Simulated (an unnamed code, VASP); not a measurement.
# BeTe: VASP beside the unnamed code

```
Be Te
1.0
     0.00000    2.71548    2.91102
     2.71548    0.00000    2.91102
     2.71548    2.71548    0.00000
Be Te
1 1
Direct
  0.00000 0.00000 0.00000
  0.25000 0.25000 0.25000
```

Change from the starting cell: epitaxial_xy strain -4.0%.

Alike in both runs: task single point; functional r2SCAN; k mesh 8 × 8 × 8; no spin polarisation.

|  | VASP | unnamed code |
| --- | --- | --- |
| version | VASP 6.6.1 | unnamed code |
| potentials or method | VASP PAW PBE potentials, release 64 (Be, Te) | plane waves, PAW |
| plane-wave cutoff (eV) | 520 | 500 |
| occupations | gaussian, width 0.01 eV | fixed |
| valence electrons in the cell | 8 | 18 |

```csv
,VASP,unnamed code,unnamed code less VASP
gap on the k mesh at the Fermi level (eV),1.92,1.93,+0.009
pressure (GPa),3.7,3.5,-0.22
"traceless stress, the component that is largest in VASP (GPa)",-3.45,-3.46,-0.019
```

VASP's potentials were made for PBE, not for r2SCAN. VASP's potentials hold 8 valence electrons a cell and the unnamed code's 18, so a difference there can come from the potentials and not from the codes.

Spin-orbit coupling is off throughout.

Run times:

- unnamed code: 7.7 s of wall time on 2 threads of an Intel Xeon Platinum 8175M (Skylake/Cascade Lake), started by `dft run input.yaml --threads 2 --pin off --max-ram 2211MiB --backend cpu --events-out ev --progress --plain --runs-dir out`.

Each time is that of a single run on a host shared with other jobs, which can slow it. A run may also have computed things that aren't shown. The unnamed code was a development build.
